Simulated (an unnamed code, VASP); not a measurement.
## Ga2GeTeSe in VASP and in the unnamed code

File INCAR:

```
SYSTEM = Ga2GeTeSe
ALGO = Normal
EDIFF = 1E-6
EDIFFG = -0.04
ENCUT = 600
GGA = PE
IBRION = 2
ISIF = 3
ISMEAR = 0
LASPH = .TRUE.
LCHARG = .FALSE.
LREAL = .FALSE.
LWAVE = .FALSE.
NELM = 100
NSW = 90
PREC = Accurate
SIGMA = 0.1
```

Contents of KPOINTS:

```
k-points
0
G
  4 4 4
  0 0 0
```

File POSCAR:

```
Ga2GeTeSe
1.0
    4.9606153800      0.0000000000      0.0000000000
    0.0000000000      4.9606153800      0.0000000000
    0.0000000000      0.0000000000      4.8156199500
Ga Ge Te Se
2 1 1 1
Direct
    0.0000000000      0.5000000000      0.5000000000
    0.5000000000      0.0000000000      0.5000000000
    0.5000000000      0.5000000000      0.0000000000
    0.0000000000      0.0000000000      0.0000000000
    0.5000000000      0.5000000000      0.5000000000
```

Input for the unnamed code:

```yaml
crystal:
  lattice:
    - [4.96061538, 0.0, 0.0]
    - [0.0, 4.96061538, 0.0]
    - [0.0, 0.0, 4.81561995]
  atoms:
    - { symbol: Ga, position: [0.0, 0.5, 0.5] }
    - { symbol: Ga, position: [0.5, 0.0, 0.5] }
    - { symbol: Ge, position: [0.5, 0.5, 0.0] }
    - { symbol: Te, position: [0.0, 0.0, 0.0] }
    - { symbol: Se, position: [0.5, 0.5, 0.5] }
basis:
  ecutwfc: 420
kpoints:
  mp_grid: { grid: [4, 4, 4] }
hamiltonian:
  xc: pbe
scf:
  occupations: { method: gaussian, width: 0.1 }
  lower_state_search: "off"
output:
  forces: true
  stress: true
  eigenvalues: true
relax:
  adjacent_minimum: "off"
  f_tol: 0.04
  max_steps: 70
  cell: { stress_tol: 0.4 }
```

Change from the starting cell: species swapped into the CsHgBr2Cl type (P4/mmm, No. 123).

Alike in both runs: task relaxation of cell and atoms; functional PBE; k mesh 4 × 4 × 4; occupations gaussian, width 0.1 eV; no spin polarisation.

```csv
,VASP,unnamed code
version,VASP 6.6.1,unnamed code
potentials or method,"VASP PAW PBE potentials, release 64 (Ga_d, Ge_d, Te, Se), cutoff 600 eV","scalar-relativistic, plane waves, PAW"
valence electrons in the cell,52,72
```

```tsv
	VASP	unnamed code	unnamed code less VASP
gap on the k mesh at the Fermi level, each at its own relaxed structure (eV)	none	none	-
relaxed volume (Å³/atom)	28.06	28.02	-0.035
relaxed cell length with the largest relative difference (Å)	5.402	5.399	-0.0033
```

A gap of «none» marks a metal or a gap that the smearing closes. VASP's potentials hold 52 valence electrons a cell and the unnamed code's 72, so a difference there can come from the potentials and not from the codes.

Spin-orbit coupling is off throughout. Noted on VASP's run: the volume moved by over 15 %.

How long it took:

- unnamed code: 79 s of wall time on 1 thread of an Intel Xeon at 2.7 GHz, started by `dft run input.yaml --threads 1 --pin off --max-ram 2560MiB --backend cpu --events-out ev --progress --plain --runs-dir out`.

Each time is that of a single run on a shared host, so it is rough. The unnamed code's time covers its whole relaxation, of 7 steps. The unnamed code was a development build. These times show the scale of the cost.
